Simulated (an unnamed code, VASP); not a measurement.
## One calculation of AgI, two programs

```
CELL_PARAMETERS angstrom
4.62040 0.00000 0.00000
-2.31020 4.00138 0.00000
0.00000 0.00000 7.56980
ATOMIC_POSITIONS crystal
I 0.33333 0.66667 0.50000
I 0.66667 0.33333 0.00000
Ag 0.33333 0.66667 0.13000
Ag 0.66667 0.33333 0.63000
```

Change from the starting cell: volume scaled by 1.02.

Alike in both runs: task single point; functional PBEsol; k mesh 7 × 7 × 4; occupations fermi-dirac, width 0.05 eV; no spin polarisation.

|  | VASP | unnamed code |
| --- | --- | --- |
| version | VASP 6.6.1 | unnamed code |
| potentials or method | VASP PAW PBE potentials, release 64 (I, Ag), cutoff 500 eV | all-electron LAPW, scalar-relativistic |

|  | VASP | unnamed code | unnamed code less VASP |
| --- | --- | --- | --- |
| gap on the k mesh at the Fermi level (eV) | 1.24 | 1.24 | -0.003 |
| least direct gap on the mesh (eV) | 1.24 | 1.24 | -0.003 |
| pressure (GPa) | -1.3 | -1.3 | +0.05 |
| traceless stress, the component that is largest in VASP (GPa) | 0.25 | 0.25 | +0.004 |
| rms of the force components (eV/Å) | 0.042 | 0.042 | +0.0004 |

VASP's potentials were made for PBE, not for PBEsol. Atom by atom the forces differ by 0.000 eV/Å (rms over components). The unnamed code ran all-electron here, and VASP with PAW potentials.

Neither program's run includes spin-orbit coupling.

How long it took:

- unnamed code: 38 s of wall time on 2 threads of an Arm Neoverse V2, started by `dft run input.yaml --threads 2 --pin off --max-ram 8192MiB --backend cpu --events-out ev --progress --plain --runs-dir out`.

Each run was timed once on a shared host, so it is rough. A run may also have computed things that aren't shown. The unnamed code was a development build. These times show the scale of the cost.
